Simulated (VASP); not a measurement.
## AlGa3AsP3: single point with PBEsol

The system is AlGa3AsP3.

```xyz
64
Lattice="11.0004 0.0000 0.0000 0.0000 11.0004 0.0000 0.0000 0.0000 11.0004" Properties=species:S:1:pos:R:3 pbc="T T T"
Ga   10.9714    0.0206    0.0271
Ga   10.9808    5.5260    0.0277
Ga    5.4692    0.0214    0.0307
Ga    5.4781    5.5131    0.0258
Ga    2.7735    2.7247    5.5242
Ga    2.6991    8.2238    5.4535
Ga    8.2844    2.7262    5.5211
Ga    8.2755    8.2261    5.5254
Ga    2.7383   10.9889    2.7582
Ga    2.7442    0.0591    8.2576
Ga    2.7749    5.5191    2.7184
Ga    2.7754    5.5281    8.2181
Ga    8.2812    0.0266    2.7212
Ga    8.2876    0.0218    8.2186
Ga    8.2795    5.5332    2.7260
Ga    8.2860    5.5183    8.2264
Ga   10.9775    2.7275    2.7245
Ga   10.9783    2.7279    8.2186
Ga    0.0069    8.2654    2.7507
Ga   10.9794    8.2278    8.2236
Ga    5.4754    2.7308    2.7191
Ga    5.4829    2.7300    8.2248
Ga    5.4748    8.2284    2.7239
Ga    5.5155    8.1934    8.2564
Al    0.0069   10.9852    5.4839
Al   10.9651    5.5189    5.5170
Al    5.5070    0.0625    5.4842
Al    5.4642    5.5267    5.5204
Al    2.7705    2.7152    0.0342
Al    2.7758    8.2177    0.0236
Al    8.2743    2.7180    0.0213
Al    8.2818    8.2199    0.0327
P     1.3658    1.3578    1.3872
P     1.3654    1.3717    6.8602
P     1.3707    6.8794    1.3857
P     1.3633    6.8717    6.8610
P     6.8702    1.3698    1.3755
P     6.8908    1.3835    6.8729
P     6.8670    6.8700    1.3756
P     6.8893    6.8601    6.8709
P     4.1234    4.1247    1.3690
P     4.1210    4.1179    6.8749
P     4.1119    9.6255    1.3820
P     9.6243    4.1268    1.3716
P     9.6252    4.1185    6.8739
P     9.6333    9.6270    1.3804
P     9.6345    9.6183    6.8647
P     4.1103    1.3807    4.1060
P     4.1336    1.3824    9.6320
P     4.1086    6.8794    4.1106
P     4.1317    6.8607    9.6301
P     9.6342    1.3699    4.1212
P     9.6342    1.3730    9.6201
P     9.6339    6.8933    4.1184
P     9.6325    6.8719    9.6234
P     1.3682    9.6217    4.1097
As    4.1147    9.6168    6.8616
As    1.3778    4.1241    4.1225
As    1.3779    4.1253    9.6250
As    1.3678    9.6249    9.6351
As    6.8786    4.1268    4.1244
As    6.8803    4.1261    9.6243
As    6.8881    9.6226    4.1133
As    6.8887    9.6328    9.6367
```

```json
{
 "Program": "VASP 6.6.1",
 "Task": "single point",
 "Functional": "PBEsol",
 "Potentials or basis": "VASP PAW PBE potentials, release 64 (Ga_d, Al, P, As)",
 "Cutoff": "520 eV",
 "k mesh": "1 × 1 × 1, shifted",
 "Occupations": "fermi-dirac, width 0.05 eV",
 "Spin": "no spin polarisation"
}
```

The pressure is 0.0 GPa and the largest force is 0.051 eV/Å. The band gap on the k mesh is 1.76 eV (least direct gap 1.76 eV).

Forces in eV/Å, atoms in the order of the input:
```
Ga  -0.020  0.000  0.000
Ga  -0.034  0.000  0.003
Ga  -0.015 -0.003  0.004
Ga  -0.025  0.011  0.001
Ga  -0.009 -0.023 -0.008
Ga  -0.015 -0.017 -0.021
Ga   0.001 -0.016  0.010
Ga   0.002 -0.027 -0.003
Ga  -0.004 -0.013 -0.008
Ga  -0.020  0.023 -0.001
Ga   0.011 -0.003 -0.019
Ga  -0.002  0.005 -0.007
Ga   0.009 -0.012 -0.020
Ga  -0.011  0.020 -0.008
Ga   0.012 -0.012 -0.022
Ga  -0.009  0.005 -0.023
Ga  -0.028 -0.002 -0.016
Ga  -0.009 -0.022 -0.012
Ga  -0.007 -0.003 -0.010
Ga  -0.010 -0.029 -0.007
Ga  -0.032 -0.008 -0.021
Ga  -0.014 -0.024 -0.012
Ga  -0.030 -0.008 -0.017
Ga  -0.005 -0.050 -0.007
Al   0.001  0.007  0.009
Al  -0.007  0.013  0.017
Al  -0.004  0.022  0.004
Al  -0.011  0.017  0.018
Al   0.018  0.000  0.002
Al   0.008 -0.008  0.012
Al   0.018 -0.003  0.013
Al   0.015 -0.010  0.010
P    0.012 -0.005 -0.001
P    0.028  0.016  0.017
P   -0.018  0.014  0.001
P    0.025  0.021  0.026
P   -0.002  0.008  0.004
P    0.022  0.024  0.015
P    0.004  0.001 -0.004
P    0.020  0.029  0.028
P    0.026  0.010  0.043
P    0.010  0.001 -0.005
P    0.030  0.023  0.030
P    0.026  0.024  0.031
P   -0.007  0.001 -0.004
P    0.027  0.015  0.035
P    0.004  0.005 -0.016
P   -0.002  0.002  0.006
P   -0.016  0.009 -0.007
P    0.006  0.001 -0.002
P    0.006 -0.002 -0.012
P    0.004 -0.010 -0.006
P   -0.005 -0.010 -0.014
P   -0.007 -0.005 -0.005
P    0.003  0.007 -0.007
P   -0.006  0.005  0.009
As   0.003  0.017 -0.012
As   0.004 -0.009  0.000
As   0.012  0.000 -0.003
As   0.005  0.000 -0.010
As   0.011 -0.003 -0.003
As   0.006 -0.004  0.002
As  -0.004  0.005  0.010
As  -0.001 -0.024 -0.005
```

Levels at points of the mesh, in eV from the valence-band top:
```tsv
k point	band 246	band 247	band 248	band 249	band 250	band 251
(0.25, 0.25, 0.25)	-0.41	-0.01	0.00	1.76	1.94	1.98
```

Run time: 31 min on 4 MPI ranks on AMD EPYC 9755 128-Core Processor, on a shared host, peak memory 0.53 GiB a rank.

Caveat: the PAW data sets were made with another functional, which shifts forces and pressure a little; a shifted mesh leaves out Γ, where band edges can lie. A k mesh can miss the band edges.
